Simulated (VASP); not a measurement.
Ta2SN4: single point with PBE

Ta2SN4:

```
Ta S N
1.0
     3.22010   -3.60007    0.04452
     3.22010    3.60007    0.04452
    -1.69116    0.00000    5.84122
Ta S N
2 1 4
Direct
  0.27494 0.77479 0.52833
  0.77479 0.27494 0.52833
  0.85727 0.85727 0.85684
  0.99362 0.47045 0.35718
  0.03609 0.03609 0.68605
  0.47045 0.99362 0.35718
  0.59284 0.59284 0.68608
```

| Quantity | Value |
| --- | --- |
| Program | VASP 6.6.1 |
| Task | single point |
| Functional | PBE |
| Potentials or basis | VASP PAW PBE potentials, release 64 (Ta_pv, S, N) |
| Cutoff | 520 eV |
| k mesh | 4 × 4 × 2 |
| Occupations | gaussian, width 0.1 eV |
| Spin | no spin polarisation |

The pressure is 0.3 GPa and the largest force is 0.137 eV/Å. The band gap on the k mesh is 1.90 eV (least direct gap 1.94 eV).

Forces in eV/Å, atoms in the order of the input:
```
Ta  -0.001 -0.008  0.092
Ta  -0.001  0.008  0.092
S   -0.001  0.000 -0.090
N    0.004 -0.009 -0.137
N   -0.094  0.000  0.085
N    0.004  0.009 -0.137
N    0.090  0.000  0.094
```

Stress tensor (GPa, compression positive):
```
 0.39  0.00 -0.01
 0.00  0.24  0.00
-0.01  0.00  0.24
```

Levels at points of the mesh, in eV from the valence-band top:
```tsv
k point	band 20	band 21	band 22	band 23	band 24	band 25	band 26	band 27	band 28	band 29
(0.00, 0.00, 0.00)	-2.10	-1.55	-1.12	-0.24	0.00	1.94	2.29	2.64	2.79	2.97
(0.50, 0.00, 0.00)	-2.06	-2.00	-1.76	-1.24	-0.03	2.34	2.82	3.42	3.73	3.86
(0.50, 0.50, 0.00)	-2.12	-2.11	-1.13	-0.65	-0.27	2.41	2.51	2.90	3.31	3.99
(0.00, 0.00, 0.50)	-2.22	-1.46	-1.11	-0.26	-0.05	1.93	2.31	2.62	2.79	2.97
(0.50, 0.00, 0.50)	-2.18	-1.86	-1.72	-1.24	-0.05	2.17	2.88	3.30	3.73	3.91
(0.50, 0.50, 0.50)	-2.13	-2.11	-1.30	-0.51	-0.26	2.44	2.53	2.87	3.32	4.04
```

Wall time 100 s on 1 thread of Oxide Virtual Turin-like Processor, on a shared host, peak memory 0.23 GiB.

Caveat: the k points lie up to 0.54 Å⁻¹ apart; spin-orbit coupling is left out, which moves the levels of the heavy elements. A k mesh can miss the band edges.
